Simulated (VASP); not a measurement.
# SnSe5 (P-62m) in VASP: a series of runs, part 2 of 2

VASP 6.6.1. The steps go on from the part before.

**3. Relaxation of cell and atoms, PBE**

This run uses another cell than the first one, of 24.11 Å³/atom.

INCAR

```
SYSTEM = SnSe5
PREC = Accurate
ENCUT = 600
EDIFF = 1E-7
ISMEAR = 0
SIGMA = 0.1
LREAL = .False.
LASPH = .True.
NELM = 60
ALGO = Normal
ISIF = 3
LWAVE = .False.
LCHARG = .False.
GGA = PE
IBRION = 2
NSW = 100
EDIFFG = -0.01
```

KPOINTS

```
Automatic mesh
0
Gamma
  6 6 10
  0 0 0
```

POSCAR

```
SnSe5
1.0
    6.5932117961      0.0000000000      0.0000000000
   -3.2966058981      5.7098889080      0.0000000000
    0.0000000000      0.0000000000      3.8423131853
Sn Se
1 5
Direct
    0.0000000000      0.0000000000      0.0000000000
    0.6558230446      0.0000000000      0.5000000000
    0.6666666667      0.3333333333      0.0000000000
    0.3441769554      0.3441769554      0.5000000000
    0.0000000000      0.6558230446      0.5000000000
    0.3333333333      0.6666666667      0.0000000000
```

Potentials or basis: VASP PAW PBE potentials, release 64 (Sn_d, Se).

On the command line:

```bash
$ cat potpaw_PBE.64/Sn_d/POTCAR potpaw_PBE.64/Se/POTCAR > POTCAR
$ mpirun -np 1 vasp_std > vasp.out
```

OUTCAR:

```text
SYSTEM = SnSe5
   PREC = Accurate
   ENCUT = 600
   EDIFF = 1E-7
   ISMEAR = 0
   LREAL = .False.
   LASPH = .True.
   NELM = 60
   ISIF = 3
   GGA = PE
   IBRION = 2
   NSW = 100
   EDIFFG = -0.01

 ion  position               nearest neighbor table
   1  0.000  0.000  0.000-   2 2.97   2 2.97   4 2.97   4 2.97   5 2.97   5 2.97
   2  0.656  0.000  0.500-   1 2.97   1 2.97
   3  0.667  0.333  0.000-
   4  0.344  0.344  0.500-   1 2.97   1 2.97
   5  0.000  0.656  0.500-   1 2.97   1 2.97
   6  0.333  0.667  0.000-

  LATTYP: Found a hexagonal cell.
 ALAT       =     6.5932117961
 C/A-ratio  =     0.5827680506

  Lattice vectors:

 A1 = (   6.5932117961,   0.0000000000,   0.0000000000)
 A2 = (  -3.2966058981,   5.7098889080,   0.0000000000)
 A3 = (   0.0000000000,   0.0000000000,   3.8423131853)

Analysis of symmetry for initial positions (statically):
=====================================================================
 Subroutine PRICEL returns:
 Original cell was already a primitive cell.

 Routine SETGRP: Setting up the symmetry group for a
 hexagonal supercell.

 Subroutine GETGRP returns: Found 12 space group operations
 (whereof 12 operations were pure point group operations)
 out of a pool of 24 trial point group operations.

The static configuration has the point symmetry D_3h.

Analysis of symmetry for dynamics (positions and initial velocities):
=====================================================================
 Subroutine PRICEL returns:
[... 167 lines left out ...]
  energy without entropy =      -20.24376967  energy(sigma->0) =      -20.25442459

 E-fermi :   4.9150     XC(G=0):  -9.8491

 val. band max:        4.8990751327   @ k =   0.3333   0.1667   0.3000
 cond. band min:       4.9497987700   @ k =   0.5000   0.0000   0.3000
 fundamental gap:      0.0507236374
 Fermi energy:         4.9150355880

 k-point     1 :       0.0000    0.0000    0.0000
  band No.  band energies     occupation
      1     -16.7643      2.00000
      2     -16.7643      2.00000
      3     -16.7544      2.00000
      4     -16.7381      2.00000
      5     -16.7381      2.00000
      6     -10.4076      2.00000
[... 800 lines left out ...]
  FREE ENERGIE OF THE ION-ELECTRON SYSTEM (eV)
  ---------------------------------------------------
  free  energy   TOTEN  =       -20.2742827252 eV

  energy  without entropy=      -20.2522636214  energy(sigma->0) =      -20.26327317

[... ionic steps 4 to 9 ...]

--------------------------------------- Ionic step       10  -------------------------------------------

 number of electron      44.0000000 magnetization

------------------------ aborting loop because EDIFF is reached ----------------------------------------
[... 75 lines left out ...]
--------------------------------------- Ionic step       12  -------------------------------------------

 number of electron      44.0000000 magnetization

 Free energy of the ion-electron system (eV)
  ---------------------------------------------------
  ext. energy  EPLUGINS =         0.00000000
  ---------------------------------------------------
  free energy    TOTEN  =       -20.28369889 eV

  energy without entropy =      -20.26053033  energy(sigma->0) =      -20.27211461

 E-fermi :   5.0918     XC(G=0):  -9.9522

 val. band max:        5.0909646703   @ k =   0.3333   0.1667   0.3000
 cond. band min:       5.0935407310   @ k =   0.3333   0.1667   0.2000
 fundamental gap:      0.0025760607
 Fermi energy:         5.0918072045

 k-point     1 :       0.0000    0.0000    0.0000
  band No.  band energies     occupation
      1     -16.5701      2.00000
      2     -16.5701      2.00000
      3     -16.5513      2.00000
      4     -16.5413      2.00000
      5     -16.5413      2.00000
      6     -10.3417      2.00000
[... 720 lines left out ...]
  FREE ENERGIE OF THE ION-ELECTRON SYSTEM (eV)
  ---------------------------------------------------
  free  energy   TOTEN  =       -20.2836988895 eV

  energy  without entropy=      -20.2605303322  energy(sigma->0) =      -20.27211461

 reached required accuracy - stopping structural energy minimisation
```

Run time: 12 min. Hardware: 1 thread of AMD EPYC 9R45 (Zen 5), shared host; peak memory 0.4 GiB.

Results:

```
Free energy                           : -20.2837 eV
Relaxed volume                        : 23.65 Å³/atom
Relaxed cell                          : a = 6.467 Å, b = 6.467 Å, c = 3.918 Å, α = 90.00°, β = 90.00°, γ = 120.00°
Space group after relaxing (to 0.1 Å) : P-62m (No. 189)
Energy gained by relaxing             : 3.1 meV/atom
Ionic steps                           : 12
Pressure after relaxing               : 0.0 GPa
Largest force after relaxing          : 0.005 eV/Å
Band gap on the k mesh                : zero (bands 22 and 23 overlap by 0.62 eV)
```

Forces in eV/Å, atoms in the order of the input:
```
Sn   0.000  0.000  0.000
Se   0.005  0.000  0.000
Se   0.000  0.000  0.000
Se  -0.002 -0.004  0.000
Se  -0.002  0.004  0.000
Se   0.000  0.000  0.000
```

Step by step:
| step | energy change (eV) | largest force (eV/Å) | pressure (GPa) | volume (Å³) |
| --- | --- | --- | --- | --- |
| 1 | 0.0000 | 0.0527 | -0.53 | 144.65 |
| 2 | -0.0075 | 0.0478 | 0.02 | 143.00 |
| 3 | -0.0092 | 0.0443 | 0.42 | 141.84 |
| 4 | -0.0145 | 0.0536 | 0.17 | 141.98 |
| 5 | -0.0163 | 0.0650 | -0.12 | 142.14 |
| 6 | -0.0164 | 0.0631 | -0.07 | 142.11 |
| 7 | -0.0171 | 0.0529 | 0.00 | 141.91 |
| 8 | -0.0178 | 0.0263 | 0.19 | 141.37 |
| 9 | -0.0183 | 0.0174 | 0.07 | 141.67 |
| 10 | -0.0184 | 0.0095 | -0.04 | 141.93 |
| 11 | -0.0186 | 0.0027 | 0.00 | 141.92 |
| 12 | -0.0186 | 0.0050 | 0.03 | 141.92 |

Final structure:
```
Sn Se
1.0
     6.46704    0.00000    0.00000
    -3.23352    5.60063    0.00000
     0.00000    0.00000    3.91821
Sn Se
1 5
Direct
  0.00000 0.00000 0.00000
  0.64984 0.00000 0.50000
  0.66667 0.33333 0.00000
  0.35016 0.35016 0.50000
  0.00000 0.64984 0.50000
  0.33333 0.66667 0.00000
```

Caveat: semilocal functionals underestimate gaps, and a narrow one can read as zero; spin-orbit coupling is left out, which moves the levels of the heavy elements.
